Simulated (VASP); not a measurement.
The system is SiGeTe2S2.

```
Si Ge Te S
1.0
     3.46309    0.00000    0.00000
     0.00000    3.46309    0.00000
     0.00000    0.00000   13.06197
Si Ge Te S
1 1 2 2
Direct
  0.50000 0.50000 0.00000
  0.00000 0.00000 0.00000
  0.00000 0.00000 0.21419
  0.00000 0.00000 0.78581
  0.50000 0.00000 0.50000
  0.00000 0.50000 0.50000
```

The cell was generated, and may not be a known phase.

* Program: VASP 6.6.1
* Task: relaxation of cell and atoms
* Functional: PBE
* Potentials or basis: VASP PAW PBE potentials, release 64 (Si, Ge_d, Te, S)
* Cutoff: 600 eV
* k mesh: 12 × 12 × 4
* Occupations: gaussian, width 0.1 eV
* Spin: no spin polarisation

At the start: pressure -0.5 GPa; volume 26.11 Å³/atom.

Task: How do energy, volume and symmetry change on relaxing?

Result: Over 10 steps the energy falls by 3.8 meV/atom; space group P4/mmm (No. 123, to 0.1 Å) before and after.

The path:
```tsv
step	energy change (eV)	largest force (eV/Å)	pressure (GPa)	volume (Å³)
1	0.0000	0.1502	-0.50	156.65
2	-0.0174	0.1128	0.34	154.81
3	-0.0177	0.1056	0.49	154.51
4	-0.0224	0.0117	0.13	155.88
5	-0.0226	0.0143	0.04	156.28
6	-0.0226	0.0168	0.03	156.31
7	-0.0227	0.0155	0.00	156.40
8	-0.0227	0.0134	-0.03	156.56
9	-0.0227	0.0124	-0.03	156.57
10	-0.0228	0.0094	-0.02	156.61
```

Final structure:
```cif
data_structure
_symmetry_space_group_name_H-M 'P 1'
_symmetry_Int_Tables_number 1
_cell_length_a 3.4300
_cell_length_b 3.4300
_cell_length_c 13.3118
_cell_angle_alpha 90.000
_cell_angle_beta 90.000
_cell_angle_gamma 90.000
_cell_volume 156.61
loop_
_atom_site_label
_atom_site_type_symbol
_atom_site_fract_x
_atom_site_fract_y
_atom_site_fract_z
_atom_site_occupancy
Si1 Si 0.50000 0.50000 0.00000 1
Ge1 Ge 0.00000 0.00000 0.00000 1
Te1 Te 0.00000 0.00000 0.21518 1
Te2 Te 0.00000 0.00000 0.78482 1
S1 S 0.50000 0.00000 0.50000 1
S2 S 0.00000 0.50000 0.50000 1
```

Caveat: this functional lacks dispersion, which binds layers or chains, so the pressure and a relaxed spacing across them are unreliable.

Time and hardware: the PBE cell relaxation behind this (6 atoms in its input) took 30 min of wall time on one MPI rank of Intel Xeon Platinum 8488C (Sapphire Rapids). Launch command: `mpirun -np 1 vasp_std > vasp.out`. The host was shared with other jobs, which can slow a run.
